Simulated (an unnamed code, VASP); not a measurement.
# One calculation of NbN, two programs

File POSCAR:

```
NbN
1.0
    0.0000000000      2.1945000000      2.1945000000
    2.1945000000      0.0000000000      2.1945000000
    2.1945000000      2.1945000000      0.0000000000
Nb N
1 1
Direct
    0.5000000000      0.5000000000      0.5000000000
    0.0000000000      0.0000000000      0.0000000000
```

INCAR.step1

```
SYSTEM = NbN
PREC = Accurate ; ENCUT = 660
ISMEAR = 0 ; SIGMA = 0.1
LREAL = .False. ; LASPH = .True.
NELM = 120 ; NBANDS = 16
GGA = PE ; ALGO = Normal
EDIFF = 1E-5 ; LWAVE = .True.
LCHARG = .False. ; GGA_COMPAT = .False.
```

INCAR.step2

```
SYSTEM = NbN
PREC = Accurate ; ENCUT = 660
EDIFF = 1E-6 ; ISMEAR = 0
SIGMA = 0.1 ; LREAL = .False.
LASPH = .True. ; NELM = 120
ALGO = Normal ; ISIF = 2
LWAVE = .False. ; LCHARG = .True.
METAGGA = R2SCAN ; LMIXTAU = .True.
LELF = .True. ; LVHAR = .True.
NBANDS = 16 ; ISTART = 1
GGA_COMPAT = .False.
```

File KPOINTS:

```
regular mesh
0
Gamma
  8 8 8
  0 0 0
```

Input for the unnamed code:

```yaml
crystal:
  lattice:
    - [0.0, 2.1945, 2.1945]
    - [2.1945, 0.0, 2.1945]
    - [2.1945, 2.1945, 0.0]
  atoms:
    - { symbol: Nb, position: [0.5, 0.5, 0.5] }
    - { symbol: "N", position: [0.0, 0.0, 0.0] }
basis:
  ecutwfc: 500
kpoints:
  mp_grid: { grid: [8, 8, 8] }
hamiltonian:
  xc: r2scan
scf:
  occupations: { method: gaussian, width: 0.1 }
output:
  forces: true
  stress: true
  eigenvalues: true
```

Alike in both runs: task single point; functional r2SCAN; k mesh 8 × 8 × 8; occupations gaussian, width 0.1 eV; no spin polarisation.

|  | VASP | unnamed code |
| --- | --- | --- |
| version | VASP 6.6.1 | unnamed code |
| potentials or method | VASP PAW PBE potentials, release 64 (Nb_sv, N) | scalar-relativistic, plane waves, PAW |
| plane-wave cutoff (eV) | 660 | 500 |
| valence electrons in the cell | 18 | 18 |

```csv
,VASP,unnamed code,unnamed code less VASP
gap on the k mesh at the Fermi level (eV),none,none,-
pressure (GPa),5.3,5.3,-0.01
```

VASP's potentials were made for PBE, not for r2SCAN. A gap of «none» marks a metal or a gap that the smearing closes.

Cost of the runs:

- unnamed code: 2.2 s of wall time on 1 thread (processor not recorded), started by `dft run input.yaml --threads 1 --pin off --max-ram 1228MiB --backend cpu --events-out ev --progress --plain --runs-dir out`.

Each run was timed once on a host shared with other jobs, which can slow it. A run may also have computed things that aren't shown. The unnamed code was a development build. These times show the scale of the cost.
